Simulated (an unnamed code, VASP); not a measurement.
## One calculation of TiSe, two programs

POSCAR

```
TiSe
1.0
    0.0000000000      3.1030036500      3.1030036500
    3.1030036500      0.0000000000      3.1030036500
    3.1030036500      3.1030036500      0.0000000000
Ti Se
1 1
Direct
    0.0000000000      0.0000000000      0.0000000000
    0.2500000000      0.2500000000      0.2500000000
```

File INCAR.step1:

```
PREC = Accurate
ENCUT = 550
ISMEAR = 0
SIGMA = 0.05
LREAL = False
LASPH = True
NELM = 200
ISPIN = 2
MAGMOM = 0 0
LMAXMIX = 4
NBANDS = 20
GGA = PE
ALGO = Normal
EDIFF = 1E-5
LWAVE = True
LCHARG = False
GGA_COMPAT = False
```

Contents of INCAR.step2:

```
PREC = Accurate
ENCUT = 550
EDIFF = 1E-6
ISMEAR = 0
SIGMA = 0.05
LREAL = False
LASPH = True
NELM = 200
ALGO = Normal
ISIF = 2
LWAVE = False
LCHARG = False
ISPIN = 2
MAGMOM = 0 0
LORBIT = 11
LMAXMIX = 4
METAGGA = R2SCAN
LMIXTAU = True
NBANDS = 20
ISTART = 1
GGA_COMPAT = False
```

Contents of KPOINTS:

```
Automatic mesh
0
Gamma
  5 5 5
```

Input for the unnamed code:

```yaml
crystal:
  lattice:
    - [0.0, 3.10300365, 3.10300365]
    - [3.10300365, 0.0, 3.10300365]
    - [3.10300365, 3.10300365, 0.0]
  atoms:
    - { symbol: Ti, position: [0.0, 0.0, 0.0], spin: 0.3 }
    - { symbol: Se, position: [0.25, 0.25, 0.25] }
basis:
  ecutwfc: 500
  ecutrho_ratio: 4
kpoints:
  mp_grid: { grid: [5, 5, 5] }
hamiltonian:
  xc: r2scan
  hubbard:
    sites:
      - { site: 0, l: d, u_eff: 0.0, starting_ns: [{ spin: up, occupation_matrix: s0up }, { spin: down, occupation_matrix: s0down }] }
    occupation_matrices:
      s0up:
        matrix:
          - [0.02, 0.0, 0.0, 0.0, 0.0]
          - [0.0, 0.02, 0.0, 0.0, 0.0]
          - [0.0, 0.0, 0.97, 0.0, 0.0]
          - [0.0, 0.0, 0.0, 0.02, 0.0]
          - [0.0, 0.0, 0.0, 0.0, 0.02]
      s0down:
        matrix:
          - [0.02, 0.0, 0.0, 0.0, 0.0]
          - [0.0, 0.02, 0.0, 0.0, 0.0]
          - [0.0, 0.0, 0.02, 0.0, 0.0]
          - [0.0, 0.0, 0.0, 0.02, 0.0]
          - [0.0, 0.0, 0.0, 0.0, 0.97]
    ns_hold: until_converged
scf:
  occupations: { method: gaussian, width: 0.05 }
  lower_state_search: "off"
  max_iter: 150
output:
  forces: true
  stress: true
  eigenvalues: true
  populations: true
  hubbard: { sites: [{ site: 0, l: d }] }
magnetization:
  spin_polarized: true
```

Alike in both runs: task single point; functional r2SCAN; k mesh 5 × 5 × 5; occupations gaussian, width 0.05 eV; collinear spin.

|  | VASP | unnamed code |
| --- | --- | --- |
| version | VASP 6.6.1 | unnamed code |
| potentials or method | VASP PAW PBE potentials, release 64 (Ti_sv, Se) | scalar-relativistic, plane waves, PAW |
| plane-wave cutoff (eV) | 550 | 500 |
| valence electrons in the cell | 18 | 28 |

The unnamed code gave:

| Quantity | Value |
| --- | --- |
| gap on the k mesh at the Fermi level (eV) | none |
| pressure (GPa) | -7.1 |
| traceless stress, the component that is largest in VASP (GPa) | -0.22 |

Q: What did VASP give for the same quantities?

A: gap on the k mesh at the Fermi level (eV): none; pressure (GPa): -11.3; traceless stress, the component that is largest in VASP (GPa): 0.00.

VASP's potentials were made for PBE, not for r2SCAN. A gap of «none» marks a metal or a gap that the smearing closes. One of these differences is far larger than is usual between the two programs; its cause wasn't traced. VASP's potentials hold 18 valence electrons a cell and the unnamed code's 28, so a difference there can come from the potentials and not from the codes. The unnamed code's warnings: seeded moment not kept, specified occupation not kept, stability check not made, symmetry narrowed by occupation matrices.

Cost of the runs:

|  | unnamed code | VASP |
| --- | --- | --- |
| wall time | 149 s | not given |
| run on | 2 threads | 1 core |
| processor | Arm Neoverse N1 | Intel Xeon 8259CL |
| launch command | `dft run input.yaml --threads 2 --pin off --max-ram 3072MiB --backend cpu --events-out ev --progress --plain --runs-dir out` | `mpirun -np 1 vasp_std > vasp.out` |

Each run was timed once on a host shared with other jobs, which can slow it. A run may also have computed things that aren't shown. The unnamed code was a development build.
